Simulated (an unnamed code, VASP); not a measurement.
**CaPd3 in VASP and in the unnamed code**

```
Ca Pd
1.0
    -2.11268    2.11268    3.97733
     2.11268   -2.11268    3.97733
     2.11268    2.11268   -3.97733
Ca Pd
1 3
Direct
  0.00000 0.00000 0.00000
  0.75000 0.25000 0.50000
  0.25000 0.75000 0.50000
  0.50000 0.50000 0.00000
```

Change from the starting cell: relaxed end of: species swapped into the SmBi3 type (I4/mmm, No. 139).

Alike in both runs: task single point; functional PBE; k mesh 6 × 6 × 6; occupations gaussian, width 0.1 eV; no spin polarisation.

|  | VASP | unnamed code |
| --- | --- | --- |
| version | VASP 6.6.1 | unnamed code |
| potentials or method | VASP PAW PBE potentials, release 64 (Ca_sv, Pd) | scalar-relativistic, plane waves, PAW |
| plane-wave cutoff (eV) | 520 | 420 |
| valence electrons in the cell | 40 | 64 |

|  | VASP | unnamed code | unnamed code less VASP |
| --- | --- | --- | --- |
| gap on the k mesh at the Fermi level (eV) | none | none | - |
| pressure (GPa) | 0.1 | 0.0 | -0.12 |

A gap of «none» marks a metal or a gap that the smearing closes. The functional is the same, so the differences come from potentials, cutoffs and numerics. VASP's potentials hold 40 valence electrons a cell and the unnamed code's 64, so a difference there can come from the potentials and not from the codes.

Run times:

|  | VASP | unnamed code |
| --- | --- | --- |
| wall time | not given | 1.7 s |
| run on | 1 core | 1 thread |
| processor | Intel Xeon 6975P-C (Granite Rapids) | Intel Xeon 6975P-C (Granite Rapids) |
| launch command | `mpirun -np 1 vasp_std > vasp.out` | `dft run input.yaml --threads 1 --pin off --max-ram 3072MiB --backend cpu --events-out ev --progress --plain --runs-dir out` |

Each run was timed once on a shared host, so it is rough. A run may also have computed things that aren't shown. The unnamed code was a development build.
